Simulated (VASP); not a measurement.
# Br (Immm) in VASP: notebook

Br is run at these levels: PBEsol+D3(BJ), PBEsol+D4; tasks: single point.

Everything below comes from runs of VASP 6.6.1. Logs are shortened: lines on timing, memory, paths and dates and some standing lists are left out, and cuts for length are marked.

## 1. The cell of the first run

Symmetry: Immm, No. 71, orthorhombic system. The conventional cell has a = 2.539 Å, b = 3.297 Å, c = 6.616 Å, α = 90.00°, β = 90.00°, γ = 90.00°. Within 3.4 Å of Br (site symmetry mmm) lie 4 Br at 2.54 to 3.30 Å.

## 2. Single point, PBEsol+D3(BJ)

INCAR reads:

```
SYSTEM = Br
PREC     = Accurate       ! precision mode
ENCUT    = 520            ! plane-wave cutoff, eV
EDIFF    = 1E-7           ! SCF threshold, eV
ISMEAR   = -1             ! smearing method
SIGMA    = 0.05           ! smearing width, eV
LREAL    = .FALSE.        ! projectors in reciprocal space
LASPH    = .TRUE.         ! aspherical terms in the spheres
NELM     = 80             ! most SCF steps
ALGO     = Normal         ! electronic algorithm
ISIF     = 2              ! what is computed and relaxed
LWAVE    = .FALSE.        ! write WAVECAR
LCHARG   = .TRUE.         ! write CHGCAR
GGA      = PS             ! functional
IVDW     = 12             ! dispersion correction
LELF     = .TRUE.         ! ELF
LVHAR    = .TRUE.       
NBANDS   = 10             ! bands
```

KPOINTS reads:

```
Automatic mesh
0
G
  13 13 13
  0 0 0
```

POSCAR reads:

```
Br
1.0
   -1.2693899437      1.6484486180      3.3080932104
    1.2693899437     -1.6484486180      3.3080932104
    1.2693899437      1.6484486180     -3.3080932104
Br
1
Direct
    0.0000000000      0.0000000000      0.0000000000
```

Potentials or basis: VASP PAW PBE potentials, release 64 (Br).

On the command line:

```sh
$ cat potpaw_PBE.64/Br/POTCAR > POTCAR
$ mpirun -np 1 vasp_std > vasp.out
```

OUTCAR:

```text
SYSTEM = Br
   PREC = Accurate
   ENCUT = 520
   EDIFF = 1E-7
   ISMEAR = -1
   LREAL = .FALSE.
   LASPH = .TRUE.
   NELM = 80
   ISIF = 2
   GGA = PS
   IVDW = 12
 IVDW          = 12

 ion  position               nearest neighbor table
   1  0.000  0.000  0.000-

  LATTYP: Found a body centered orthorhombic cell.
 ALAT       =     2.5387798874
 B/A-ratio  =     1.2986148395
 C/A-ratio  =     2.6060496436

  Lattice vectors:

 A1 = (  -1.2693899437,   1.6484486180,   3.3080932104)
 A2 = (   1.2693899437,  -1.6484486180,   3.3080932104)
 A3 = (   1.2693899437,   1.6484486180,  -3.3080932104)

Analysis of symmetry for initial positions (statically):
=====================================================================
 Subroutine PRICEL returns:
 Original cell was already a primitive cell.

 Routine SETGRP: Setting up the symmetry group for a
 body centered orthorhombic supercell.

 Subroutine GETGRP returns: Found  8 space group operations
 (whereof  8 operations were pure point group operations)
 out of a pool of  8 trial point group operations.

The static configuration has the point symmetry D_2h.

Analysis of symmetry for dynamics (positions and initial velocities):
=====================================================================
 Subroutine PRICEL returns:
 Original cell was already a primitive cell.

 Routine SETGRP: Setting up the symmetry group for a
 body centered orthorhombic supercell.

 Subroutine GETGRP returns: Found  8 space group operations
 (whereof  8 operations were pure point group operations)
 out of a pool of  8 trial point group operations.

The dynamic configuration has the point symmetry D_2h.

 Subroutine INISYM returns: Found  8 space group operations
 (whereof  8 operations are pure point group operations),
 and found     1 'primitive' translations

----------------------------------------------------------------------------------------

                                     Primitive cell

  volume of cell :      27.6891

  direct lattice vectors                    reciprocal lattice vectors
    -1.269389944  1.648448618  3.308093210     0.000000000  0.303315490  0.151144472
     1.269389944 -1.648448618  3.308093210     0.393889996  0.000000000  0.151144472
     1.269389944  1.648448618 -3.308093210     0.393889996  0.303315490  0.000000000

  length of vectors
     3.907968061  3.907968061  3.907968061     0.338887795  0.421893328  0.497141444

  position of ions in fractional coordinates (direct lattice)
     0.000000000  0.000000000  0.000000000

  ion indices of the primitive-cell ions
   primitive index   ion index
                 1           1

----------------------------------------------------------------------------------------

 KPOINTS: Automatic mesh

Automatic generation of k-mesh.
 Grid dimensions read from file:
 generate k-points for:   13   13   13

 Generating k-lattice:

  Cartesian coordinates                     Fractional coordinates (reciprocal lattice)
     0.000000000  0.023331961  0.011626498     0.076923077  0.000000000  0.000000000
     0.030299230  0.000000000  0.011626498     0.000000000  0.076923077  0.000000000
     0.030299230  0.023331961  0.000000000     0.000000000  0.000000000  0.076923077

  Length of vectors
     0.026068292  0.032453333  0.038241650

  Shift w.r.t. Gamma in fractional coordinates (k-lattice)
     0.000000000  0.000000000  0.000000000

 Subroutine IBZKPT returns following result:
 ===========================================

 Found    343 irreducible k-points:

 Following reciprocal coordinates:
            Coordinates               Weight
  0.000000  0.000000  0.000000      1.000000
  0.076923  0.000000 -0.000000      4.000000
  0.153846  0.000000 -0.000000      4.000000
  0.230769  0.000000 -0.000000      4.000000
  0.307692  0.000000 -0.000000      4.000000
  0.384615  0.000000 -0.000000      4.000000
[... 16 lines left out ...]
  0.153846  0.153846 -0.000000      8.000000
  0.230769  0.153846  0.000000      8.000000
 [... further k-points ...]
   k-points           NKPTS =    343   k-points in BZ     NKDIM =    343   number of bands    NBANDS=     10
   number of dos      NEDOS =    301   number of ions     NIONS =      1
   total plane-waves  NPLWV =  27000
   dimension x,y,z NGX =    30 NGY =   30 NGZ =   30
   dimension x,y,z NGXF=    60 NGYF=   60 NGZF=   60
   ions per type =               1
   NGX,Y,Z   is equivalent  to a cutoff of  12.76, 12.76, 12.76 a.u.
   NGXF,Y,Z  is equivalent  to a cutoff of  25.52, 25.52, 25.52 a.u.
 SYSTEM =  Br
   PREC   = accura    normal or accurate (medium, high low for compatibility)
   ISTART =      0    job   : 0-new  1-cont  2-samecut
   ICHARG =      2    charge: 1-file 2-atom 10-const
   ISPIN  =      1    spin polarized calculation?
   LNONCOLLINEAR =      F non collinear calculations
   LSORBIT =      F    spin-orbit coupling
   LASPH  =      T    aspherical Exc in radial PAW
   ENCUT  =  520.0 eV  38.22 Ry    6.18 a.u.   7.27  7.27  7.27*2*pi/ulx,y,z
   NELM   =     80;   NELMIN=  2; NELMDL= -5     # of ELM steps
   EDIFF  = 0.1E-06   stopping-criterion for ELM
   LREAL  =      F    real-space projection
   EDIFFG = 0.1E-05   stopping-criterion for IOM
   NSW    =      0    number of steps for IOM
   IBRION =     -1    ionic relax: 0-MD 1-quasi-New 2-CG
   NFREE  =      0    steps in history (QN), initial steepest desc. (CG)
   ISIF   =      2    stress and relaxation
   ISYM   =      2    0-nonsym 1-usesym 2-fastsym
   POTIM  = 0.5000    time-step for ionic-motion
   TEBEG  =    0.0;   TEEND  =   0.0 temperature during run
   PSTRESS=    0.0 pullay stress
   NELECT =       7.0000    total number of electrons
   NUPDOWN=      -1.0000    fix difference up-down
   EMIN   =  10.00;   EMAX   =-10.00  energy-range for DOS
   EFERMI =   0.00;   METHOD = LEGACY
   ISMEAR =    -1;   SIGMA  =   0.05  broadening in eV -4-tet -1-fermi 0-gaus
   EFERMI_NEDOS =   21; number of points for ismear=-14 and -15
   IALGO  =     38    algorithm
   IMIX   =      4    mixing-type and parameters
     AMIX     =   0.40;   BMIX     =  1.00
     AMIX_MAG =   1.60;   BMIX_MAG =  1.00
  volume/ion in A,a.u.               =      27.69       186.85
  Fermi-wavevector in a.u.,A,eV,Ry     =   1.035154  1.956157 14.579226  1.071543
  Thomas-Fermi vector in A             =   2.169483
   LORBIT       =      0    0 simple, 1 ext, 2 COOP (PROOUT), +10 PAW based schemes
   GGA     = PS    functional components
   LHFCALC =     F    Hartree Fock is set to
   AEXX    =    0.0000 exact exchange contribution
   IVDW    =    12    specifies the selected vdW correction
   LEPSILON=     F    determine dielectric tensor
   LRPA    =     F    only Hartree local field effects (RPA)
 non-spin polarized calculation
  energy-cutoff  :      520.00
  volume of cell :       27.69
 maximum number of plane-waves:       763
 NGX is ok and might be reduce to    30

 number of electron       7.0000000 magnetization

 Free energy of the ion-electron system (eV)
  ---------------------------------------------------
  ext. energy  EPLUGINS =         0.00000000
  ---------------------------------------------------
  free energy    TOTEN  =        -1.77754132 eV

  energy without entropy =       -1.77463322  energy(sigma->0) =       -1.77608727

 E-fermi :   1.2750     XC(G=0):  -9.0579

 val. band max:        1.2466100322   @ k =   0.0769   0.3077   0.0000
 cond. band min:       1.2811952488   @ k =  -0.3077   0.3846   0.3077
 fundamental gap:      0.0345852166
 Fermi energy:         1.2749906731

 k-point     1 :       0.0000    0.0000    0.0000
  band No.  band energies     occupation
      1     -15.0101      2.00000
      2      -0.4361      2.00000
      3       0.3113      2.00000
      4       5.4101      0.00000
      5       6.7152      0.00000
      6      10.7643      0.00000
      7      13.4179      0.00000
      8      14.3924      0.00000
      9      16.0395      0.00000
     10      21.1565      0.00000

 k-point     2 :       0.0769    0.0000   -0.0000
  band No.  band energies     occupation
      1     -14.9737      2.00000
      2      -0.5073      2.00000
      3       0.0101      2.00000
      4       5.4203      0.00000
      5       7.0580      0.00000
      6      10.9975      0.00000
      7      12.7046      0.00000
      8      14.4137      0.00000
      9      17.1433      0.00000
     10      21.2427      0.00000

 k-point     3 :       0.1538    0.0000   -0.0000
  band No.  band energies     occupation
      1     -14.8706      2.00000
      2      -0.9271      2.00000
      3      -0.4661      2.00000
      4       5.4487      0.00000
      5       7.8074      0.00000
      6      11.1792      0.00000
      7      12.3527      0.00000
      8      14.4787      0.00000
      9      19.2266      0.00000
     10      21.4822      0.00000

 k-point     4 :       0.2308    0.0000   -0.0000
  band No.  band energies     occupation
      1     -14.7183      2.00000
      2      -1.7771      2.00000
      3      -0.6763      2.00000
      4       5.4895      0.00000
      5       8.2901      0.00000
      6      11.0766      0.00000
      7      13.4882      0.00000
      8      14.5932      0.00000
      9      21.6183      0.00000
     10      21.7556      0.00000
[... 222 lines left out ...]
 k-point    22 :       0.0769    0.1538   -0.0000
  band No.  band energies     occupation
      1     -14.4769      2.00000
      2      -0.5580      2.00000
      3       0.3665      2.00000
      4       2.2698      0.00000
      5       8.1122      0.00000
      6      11.1388      0.00000
      7      13.7406      0.00000
      8      16.0920      0.00000
      9      18.1177      0.00000
     10      18.3411      0.00000

 k-point    23 :       0.1538    0.1538   -0.0000
  band No.  band energies     occupation
      1     -14.3615      2.00000
      2      -0.9660      2.00000
      3      -0.1749      2.00000
      4       2.2994      0.00000
      5       8.8910      0.00000
      6      11.3240      0.00000
      7      13.6629      0.00000
      8      16.4207      0.00000
      9      17.9719      0.00000
     10      19.1506      0.00000

 k-point    24 :       0.2308    0.1538    0.0000
  band No.  band energies     occupation
      1     -14.2053      2.00000
      2      -1.6117      2.00000
      3      -0.5561      2.00000
      4       2.3524      0.00000
      5       9.0911      0.00000
      6      11.9927      0.00000
      7      14.4353      0.00000
      8      16.5807      0.00000
      9      17.9691      0.00000
     10      18.8958      0.00000

 [... further k-points ...]

------------------------ aborting loop because EDIFF is reached ----------------------------------------

 Edisp (eV)   -0.22245

 E8    (eV) :    -0.1367

  FORCE on cell =-STRESS in cart. coord.  units (eV):
  Direction    XX          YY          ZZ          XY          YZ          ZX
  --------------------------------------------------------------------------------------
  -------------------------------------------------------------------------------------
  Total       0.02384     0.00082    -0.00565     0.00000     0.00000     0.00000
  in kB       1.37925     0.04756    -0.32705     0.00000     0.00000     0.00000
  external pressure =        0.37 kB  Pullay stress =        0.00 kB

 VOLUME and BASIS-vectors are now :
 -----------------------------------------------------------------------------
  energy-cutoff  :      520.00
  volume of cell :       27.69
      direct lattice vectors                 reciprocal lattice vectors
    -1.269389944  1.648448618  3.308093210     0.000000000  0.303315490  0.151144472
     1.269389944 -1.648448618  3.308093210     0.393889996  0.000000000  0.151144472
     1.269389944  1.648448618 -3.308093210     0.393889996  0.303315490  0.000000000

 POSITION                                       TOTAL-FORCE (eV/Angst)
 -----------------------------------------------------------------------------------
      0.00000      0.00000      0.00000         0.000000      0.000000      0.000000
 -----------------------------------------------------------------------------------
    total drift:                               -0.000000      0.000000      0.000000

  FREE ENERGIE OF THE ION-ELECTRON SYSTEM (eV)
  ---------------------------------------------------
  free  energy   TOTEN  =        -1.9999924064 eV

  energy  without entropy=       -1.9970843102  energy(sigma->0) =       -1.99853836
```

It took 51 s on 1 thread of Intel Xeon 6975P-C (Granite Rapids), shared host; peak memory 0.24 GiB.

Results:

| Property | Result |
| --- | --- |
| Free energy | -2.0000 eV |
| Pressure | 0.0 GPa |
| Band gap on the k mesh | zero (an odd number of electrons rules out a gap without spin polarisation) |
| Dispersion energy per atom | -0.222 eV |

Levels at points of the mesh, in eV from the Fermi level:
| k point | band 1 | band 2 | band 3 | band 4 | band 5 | band 6 |
| --- | --- | --- | --- | --- | --- | --- |
| (0.00, 0.00, 0.00) | -16.29 | -1.71 | -0.96 | 4.14 | 5.44 | 9.49 |

Caveat: the PAW data sets were made with another functional, which shifts forces and pressure a little; an odd number of electrons without spin polarisation forces a metal; a magnetic or distorted state may lie lower.

## 3. Single point, PBEsol+D3(BJ)

This run uses another cell than the first one, of 27.95 Å³/atom.

INCAR reads:

```
PREC = Accurate
ENCUT = 520
EDIFF = 1E-6
ISMEAR = -1
SIGMA = 0.05
LREAL = F
LASPH = T
NELM = 100
ALGO = Normal
ISIF = 2
LWAVE = F
LCHARG = T
GGA = PS
IVDW = 12
LELF = T
LVHAR = T
NBANDS = 10
```

KPOINTS reads:

```
regular mesh
0
Gamma
  13 13 13
```

POSCAR reads:

```
Br
1.0
   -1.2700127958      1.6516818418      3.3307187004
    1.2700127958     -1.6516818418      3.3307187004
    1.2700127958      1.6516818418     -3.3307187004
Br
1
Direct
    0.0000000000      0.0000000000      0.0000000000
```

Potentials or basis: VASP PAW PBE potentials, release 64 (Br).

On the command line:

```sh
$ cat potpaw_PBE.64/Br/POTCAR > POTCAR
$ mpirun -np 1 vasp_std > vasp.out
```

It took 50 s on 1 thread of Intel Xeon 6975P-C (Granite Rapids), shared host; peak memory 0.24 GiB.

It converged, with:

```yaml
Free_energy: -1.9999 eV
Pressure: -0.1 GPa
Band_gap_on_the_k_mesh: zero (an odd number of electrons rules out a gap without spin polarisation)
Dispersion_energy_per_atom: -0.220 eV
```

Stress tensor (GPa, compression positive):
```
 0.01  0.00  0.00
 0.00 -0.13  0.00
 0.00  0.00 -0.17
```

Levels at points of the mesh, in eV from the Fermi level:
```
           k point  band 1  band 2  band 3  band 4  band 5  band 6
(0.00, 0.00, 0.00)  -16.25   -1.74   -0.97    4.13    5.41    9.45
```

Caveat: three body term missing; the PAW data sets were made with another functional, which shifts forces and pressure a little; an odd number of electrons without spin polarisation forces a metal; a magnetic or distorted state may lie lower.

## 4. Single point, PBEsol+D4

This run uses another cell than the first one, of 28.40 Å³/atom.

INCAR reads:

```
  ALGO = Normal
  EDIFF = 1E-7
  ENCUT = 520
  GGA = PS
  ISIF = 2
  ISMEAR = -1
  IVDW = 13
  LASPH = True
  LCHARG = False
  LREAL = False
  LWAVE = False
  NBANDS = 10
  NELM = 60
  PREC = Accurate
  SIGMA = 0.05
```

KPOINTS reads:

```
k-points
0
Gamma
  13 13 13
```

POSCAR reads:

```
Br
1.0
   -1.2712500113      1.6575554833      3.3690231962
    1.2712500113     -1.6575554833      3.3690231962
    1.2712500113      1.6575554833     -3.3690231962
Br
1
Direct
    0.0000000000      0.0000000000      0.0000000000
```

On the command line:

```sh
$ cat potpaw_PBE.64/Br/POTCAR > POTCAR
$ mpirun -np 1 vasp_std > vasp.out
```

Wall time 47 s (1 thread of Intel Xeon 6975P-C (Granite Rapids), shared host); peak memory 0.23 GiB.

Results (log left out):

```yaml
Free_energy: -1.9428 eV
Pressure: 0.0 GPa
Band_gap_on_the_k_mesh: zero (an odd number of electrons rules out a gap without spin polarisation)
Dispersion_energy_per_atom: -0.161 eV
```

Stress tensor (GPa, compression positive):
```
 0.13  0.00  0.00
 0.00  0.01  0.00
 0.00  0.00 -0.03
```

Levels at points of the mesh, in eV from the Fermi level:
| k point | band 1 | band 2 | band 3 | band 4 | band 5 | band 6 | band 7 |
| --- | --- | --- | --- | --- | --- | --- | --- |
| (0.00, 0.00, 0.00) | -16.20 | -1.78 | -0.99 | 4.12 | 5.37 | 9.39 | 12.18 |

Caveat: the PAW data sets were made with another functional, which shifts forces and pressure a little; an odd number of electrons without spin polarisation forces a metal; a magnetic or distorted state may lie lower.

## 5. Single point, PBEsol+D3(BJ)

This run uses another cell than the first one, of 31.68 Å³/atom.

INCAR reads:

```
ALGO = Normal
EDIFF = 1E-7
ENCUT = 520
GGA = PS
ISIF = 2
ISMEAR = -1
IVDW = 12
LASPH = True
LCHARG = True
LELF = True
LREAL = False
LVHAR = True
LWAVE = False
NBANDS = 10
NELM = 100
PREC = Accurate
SIGMA = 0.05
```

KPOINTS is that of step 4.

POSCAR reads:

```
Br
1.0
   -1.2867684050      1.7199972000      3.5779911600
    1.2867684050     -1.7199972000      3.5779911600
    1.2867684050      1.7199972000     -3.5779911600
Br
1
Direct
    0.0000000000      0.0000000000      0.0000000000
```

On the command line:

```sh
$ cat potpaw_PBE.64/Br/POTCAR > POTCAR
$ mpirun -np 1 vasp_std > vasp.out
```

Wall time 41 s (1 thread of Intel Xeon 6975P-C (Granite Rapids), shared host); peak memory 0.25 GiB.

Results (log left out):

```
Free energy                : -1.9795 eV
Pressure                   : -1.9 GPa
Band gap on the k mesh     : zero (an odd number of electrons rules out a gap without spin polarisation)
Dispersion energy per atom : -0.195 eV
```

Stress tensor (GPa, compression positive):
```
-3.28  0.00  0.00
 0.00 -1.54  0.00
 0.00  0.00 -0.98
```

Levels at points of the mesh, in eV from the Fermi level:
```tsv
k point	band 1	band 2	band 3	band 4	band 5	band 6	band 7	band 8
(0.00, 0.00, 0.00)	-15.78	-1.85	-1.11	3.98	5.26	9.23	12.06	12.95
```

Caveat: three body term missing; the PAW data sets were made with another functional, which shifts forces and pressure a little; an odd number of electrons without spin polarisation forces a metal; a magnetic or distorted state may lie lower.

## 6. Summary

| level | cell | gap on the mesh (eV) | pressure (GPa) |
| --- | --- | --- | --- |
| PBEsol+D3(BJ) | a = 3.908 Å, angles 142.1, 130.1, 64.3°, 1 atom | none | 0.0 |
| PBEsol+D3(BJ) | a = 3.929 Å, angles 142.3, 130.3, 64.1°, 1 atom | none | -0.1 |
| PBEsol+D4 | a = 3.964 Å, angles 142.6, 130.6, 63.6°, 1 atom | none | 0.0 |
| PBEsol+D3(BJ) | a = 4.173 Å, angles 144.1, 131.3, 62.0°, 1 atom | none | -1.9 |

Alike in all rows: task single point; potentials or basis VASP PAW PBE potentials, release 64 (Br); no spin polarisation; k mesh 13 × 13 × 13; cutoff (eV) 520; smearing fermi-dirac 0.05 eV.

Caveats: the PAW data sets were made with another functional, which shifts forces and pressure a little; an odd number of electrons without spin polarisation forces a metal; a magnetic or distorted state may lie lower; three body term missing (at least some runs).

Absolute energies hang on the potentials; compare differences alone.

The gap in the log of VASP goes by the Fermi energy; the results here count the filled bands.